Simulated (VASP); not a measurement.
# NiO (Fm-3m) in VASP: notebook, part 2 of 2

VASP 6.6.1. The steps go on from the part before.

### Step 3. Single point, BLYP+D3(BJ), collinear spin, ferromagnetic start

This run uses another cell than the first one, of 9.44 Å³/atom.

INCAR

```
PREC = Accurate
ENCUT = 520
EDIFF = 1E-6
ISMEAR = -1
SIGMA = 0.05
LREAL = F
LASPH = T
NELM = 150
ALGO = Normal
ISIF = 2
LWAVE = F
LCHARG = T
ISPIN = 2
MAGMOM = 1 0
LORBIT = 11
LMAXMIX = 4
GGA = B5
ALDAX = 1.0
AGGAX = 1.0
AGGAC = 1.0
ALDAC = 0.0
IVDW = 12
VDW_S6 = 1.0
VDW_S8 = 2.6996
VDW_A1 = 0.4298
VDW_A2 = 4.2359
LELF = T
LVHAR = T
NBANDS = 19
```

KPOINTS

```
regular mesh
0
Gamma
  11 11 11
```

POSCAR

```
NiO
1.0
    0.0000000000      2.1133508634      2.1133508634
    2.1133508634      0.0000000000      2.1133508634
    2.1133508634      2.1133508634      0.0000000000
Ni O
1 1
Direct
    0.0000000000      0.0000000000      0.0000000000
    0.5000000000      0.5000000000      0.5000000000
```

Potentials or basis: VASP PAW PBE potentials, release 64 (Ni, O).

Run with:

```sh
$ cat potpaw_PBE.64/Ni/POTCAR potpaw_PBE.64/O/POTCAR > POTCAR
$ mpirun -np 1 vasp_std > vasp.out
```

It took 1.7 min on 1 thread of Intel Xeon 8259CL, shared host; peak memory 0.18 GiB.

It converged, with:

```yaml
Free_energy: -11.7269 eV
Pressure: -2.7 GPa
Net_moment: 1.74 μB per cell
Site_moments: Ni +1.43; O +0.27 μB
Valence_electrons_inside_the_program's_atomic_spheres: Ni 8.94; O 4.98
Dispersion_energy_per_atom: -0.554 eV
```

Levels at points of the mesh, in eV from the Fermi level:
Spin up:
```
           k point  band 5  band 6  band 7  band 8  band 9  band 10  band 11  band 12  band 13  band 14
(0.00, 0.00, 0.00)   -2.83   -2.83   -2.58   -2.58   -2.58     1.62    18.47    18.98    18.98    18.98
```
Spin down:
```csv
k point,band 5,band 6,band 7,band 8,band 9,band 10
"(0.00, 0.00, 0.00)",-1.80,-1.80,-1.80,-0.54,-0.54,1.96
```

Caveat: the PAW data sets were made with another functional, which shifts forces and pressure a little; a cell with one magnetic atom can't hold antiferromagnetic order, which such compounds often take; semilocal functionals often make such compounds metallic where correlation or magnetic order opens a gap, which also shifts bond lengths.

### Step 4. Single point, BLYP+D3(BJ), collinear spin, ferromagnetic start

This run uses another cell than the first one, of 9.62 Å³/atom.

Edit INCAR of step 3 so:

```diff
@@ -11,3 +11,3 @@
 LWAVE = F
-LCHARG = T
+LCHARG = F
 ISPIN = 2
@@ -26,4 +26,2 @@
 VDW_A2 = 4.2359
-LELF = T
-LVHAR = T
 NBANDS = 19
```

KPOINTS is that of step 3.

POSCAR

```
NiO
1.0
    0.0000000000      2.1268120599      2.1268120599
    2.1268120599      0.0000000000      2.1268120599
    2.1268120599      2.1268120599      0.0000000000
Ni O
1 1
Direct
    0.0000000000      0.0000000000      0.0000000000
    0.5000000000      0.5000000000      0.5000000000
```

Run with:

```sh
$ cat potpaw_PBE.64/Ni/POTCAR potpaw_PBE.64/O/POTCAR > POTCAR
$ mpirun -np 1 vasp_std > vasp.out
```

Wall time 1.7 min (1 thread of Intel Xeon 8259CL, shared host); peak memory 0.18 GiB.

Results (log left out):

```
Free energy                                           : -11.7178 eV
Pressure                                              : -6.0 GPa
Net moment                                            : 1.79 μB per cell
Site moments                                          : Ni +1.46; O +0.28 μB
Valence electrons inside the program's atomic spheres : Ni 8.91; O 4.97
Dispersion energy per atom                            : -0.545 eV
```

Levels at points of the mesh, in eV from the Fermi level:
Spin up:
| k point | band 6 | band 7 | band 8 | band 9 | band 10 | band 11 | band 12 | band 13 |
| --- | --- | --- | --- | --- | --- | --- | --- | --- |
| (0.00, 0.00, 0.00) | -2.73 | -2.55 | -2.55 | -2.55 | 1.54 | 18.43 | 18.85 | 18.85 |
Spin down:
| k point | band 4 | band 5 | band 6 | band 7 | band 8 | band 9 | band 10 | band 11 |
| --- | --- | --- | --- | --- | --- | --- | --- | --- |
| (0.00, 0.00, 0.00) | -2.20 | -1.75 | -1.75 | -1.75 | -0.48 | -0.48 | 1.88 | 18.38 |

Caveat: the cell stands under tension; the PAW data sets were made with another functional, which shifts forces and pressure a little; a cell with one magnetic atom can't hold antiferromagnetic order, which such compounds often take; semilocal functionals often make such compounds metallic where correlation or magnetic order opens a gap, which also shifts bond lengths. With open d or f shells a metallic result of BLYP can be an artefact of self-interaction; +U or a hybrid may open a gap.

### Step 5. Single point, PBE exchange alone, collinear spin, ferromagnetic start

This run uses another cell than the first one, of 10.85 Å³/atom.

INCAR

```
PREC = Accurate ; ENCUT = 520
EDIFF = 1E-6 ; ISMEAR = -1
SIGMA = 0.05 ; LREAL = False
LASPH = True ; NELM = 150
ALGO = Normal ; ISIF = 2
LWAVE = False ; LCHARG = False
ISPIN = 2 ; MAGMOM = 1 0
LORBIT = 11 ; LMAXMIX = 4
GGA = PE ; ALDAC = 0.0
AGGAC = 0.0 ; NBANDS = 19
```

KPOINTS is that of step 4.

POSCAR

```
NiO
1.0
    0.0000000000      2.2140755773      2.2140755773
    2.2140755773      0.0000000000      2.2140755773
    2.2140755773      2.2140755773      0.0000000000
Ni O
1 1
Direct
    0.0000000000      0.0000000000      0.0000000000
    0.5000000000      0.5000000000      0.5000000000
```

Run with:

```sh
$ cat potpaw_PBE.64/Ni/POTCAR potpaw_PBE.64/O/POTCAR > POTCAR
$ mpirun -np 1 vasp_std > vasp.out
```

It took 73 s on 1 thread of Intel Xeon 8259CL, shared host; peak memory 0.17 GiB.

The run converged. Its results:

```
Free energy                                           : -9.3083 eV
Pressure                                              : -0.1 GPa
Net moment                                            : 1.99 μB per cell
Site moments                                          : Ni +1.61; O +0.33 μB
Valence electrons inside the program's atomic spheres : Ni 8.72; O 4.92
```

Levels at points of the mesh, in eV from the Fermi level:
Spin up:
```csv
k point,band 6,band 7,band 8,band 9,band 10,band 11,band 12,band 13
"(0.00, 0.00, 0.00)",-2.49,-2.22,-2.22,-2.22,0.99,18.01,18.01,18.01
```
Spin down:
```tsv
k point	band 4	band 5	band 6	band 7	band 8	band 9	band 10	band 11
(0.00, 0.00, 0.00)	-1.52	-1.47	-1.47	-1.47	-0.02	-0.02	1.43	17.97
```

Caveat: a cell with one magnetic atom can't hold antiferromagnetic order, which such compounds often take; semilocal functionals often make such compounds metallic where correlation or magnetic order opens a gap, which also shifts bond lengths.

### Step 6. Relaxation of cell and atoms, PBE+D3(BJ), collinear spin, ferromagnetic start

This run uses another cell than the first one, of 9.08 Å³/atom.

INCAR

```
PREC = Accurate
ENCUT = 600
EDIFF = 1E-6
ISMEAR = -1
SIGMA = 0.05
LREAL = F
LASPH = T
NELM = 150
ALGO = Normal
ISIF = 3
LWAVE = F
LCHARG = F
ISPIN = 2
MAGMOM = 1 0
LORBIT = 11
LMAXMIX = 4
GGA = PE
IVDW = 12
IBRION = 2
NSW = 80
EDIFFG = -0.01
```

KPOINTS is that of step 5.

POSCAR

```
NiO
1.0
    0.0000000000      2.0859016414      2.0859016414
    2.0859016414      0.0000000000      2.0859016414
    2.0859016414      2.0859016414      0.0000000000
Ni O
1 1
Direct
    0.0000000000      0.0000000000      0.0000000000
    0.5000000000      0.5000000000      0.5000000000
```

Potentials or basis: VASP PAW PBE potentials, release 64 (Ni, O).

Run with:

```sh
$ cat potpaw_PBE.64/Ni/POTCAR potpaw_PBE.64/O/POTCAR > POTCAR
$ mpirun -np 1 vasp_std > vasp.out
```

Wall time 29 s (1 thread of Intel Xeon 6975P-C (Granite Rapids), shared host); peak memory 0.17 GiB.

Results (log left out):

| Quantity | Value |
| --- | --- |
| Free energy | -12.0090 eV |
| Relaxed volume | 9.15 Å³/atom |
| Relaxed cell | a = 2.958 Å, b = 2.958 Å, c = 2.958 Å, α = 60.00°, β = 60.00°, γ = 60.00° |
| Space group after relaxing (to 0.1 Å) | Fm-3m (No. 225) |
| Energy gained by relaxing | 0.4 meV/atom |
| Ionic steps | 3 |
| Pressure after relaxing | 0.0 GPa |
| Net moment | 1.71 μB per cell |
| Site moments | Ni +1.41; O +0.26 μB |
| Valence electrons inside the program's atomic spheres | Ni 8.98; O 4.97 |
| Dispersion energy per atom | -0.265 eV |

The path:
| step | energy change (eV) | largest force (eV/Å) | pressure (GPa) | volume (Å³) |
| --- | --- | --- | --- | --- |
| 1 | 0.0000 | 0.0000 | 1.55 | 18.15 |
| 2 | -0.0005 | 0.0000 | -0.95 | 18.38 |
| 3 | -0.0008 | 0.0000 | -0.03 | 18.30 |

Final structure:
```cif
data_structure
_symmetry_space_group_name_H-M 'P 1'
_symmetry_Int_Tables_number 1
_cell_length_a 2.9582
_cell_length_b 2.9582
_cell_length_c 2.9582
_cell_angle_alpha 60.000
_cell_angle_beta 60.000
_cell_angle_gamma 60.000
_cell_volume 18.30
loop_
_atom_site_label
_atom_site_type_symbol
_atom_site_fract_x
_atom_site_fract_y
_atom_site_fract_z
_atom_site_occupancy
Ni1 Ni 0.00000 0.00000 0.00000 1
O1 O 0.50000 0.50000 0.50000 1
```

Levels at points of the mesh, in eV from the Fermi level:
Spin up:
```
           k point  band 7  band 8  band 9  band 10  band 11  band 12
(0.00, 0.00, 0.00)   -2.61   -2.61   -2.61     1.52    17.85    18.90
```
Spin down:
```tsv
k point	band 3	band 4	band 5	band 6	band 7	band 8	band 9	band 10	band 11	band 12
(0.00, 0.00, 0.00)	-2.49	-2.49	-1.82	-1.82	-1.82	-0.60	-0.60	1.85	17.79	19.11
```

Caveat: a cell with one magnetic atom can't hold antiferromagnetic order, which such compounds often take; semilocal functionals often make such compounds metallic where correlation or magnetic order opens a gap, which also shifts bond lengths. With open d or f shells a metallic result of PBE can be an artefact of self-interaction; +U or a hybrid may open a gap.

### Step 7. Summary

```csv
task,level,cell,cutoff (eV),gap on the mesh (eV),pressure (GPa),moment (μB)
single point,BLYP+D3(BJ),"a = 2.969 Å, angles 60.0°, 2 atoms",520,none,1.5,1.68
single point,BLYP+D3(BJ),"a = 2.989 Å, angles 60.0°, 2 atoms",520,none,-2.7,1.74
single point,BLYP+D3(BJ),"a = 3.008 Å, angles 60.0°, 2 atoms",520,none,-6.0,1.79
single point,PBE exchange alone,"a = 3.131 Å, angles 60.0°, 2 atoms",520,-,-0.1,1.99
relaxation of cell and atoms,PBE+D3(BJ),"relaxed from a = 2.950 Å, angles 60.0°, 2 atoms",600,none,0.0,1.71
```

Alike in all rows: potentials or basis VASP PAW PBE potentials, release 64 (Ni, O); spin collinear, ferromagnetic start; k mesh 11 × 11 × 11; smearing fermi-dirac 0.05 eV.

Caveats: a cell with one magnetic atom can't hold antiferromagnetic order, which such compounds often take; semilocal functionals often make such compounds metallic where correlation or magnetic order opens a gap, which also shifts bond lengths; the PAW data sets were made with another functional, which shifts forces and pressure a little (at least some runs); the cell stands under tension (at least some runs).

Absolute energies hang on the potentials; compare differences alone.
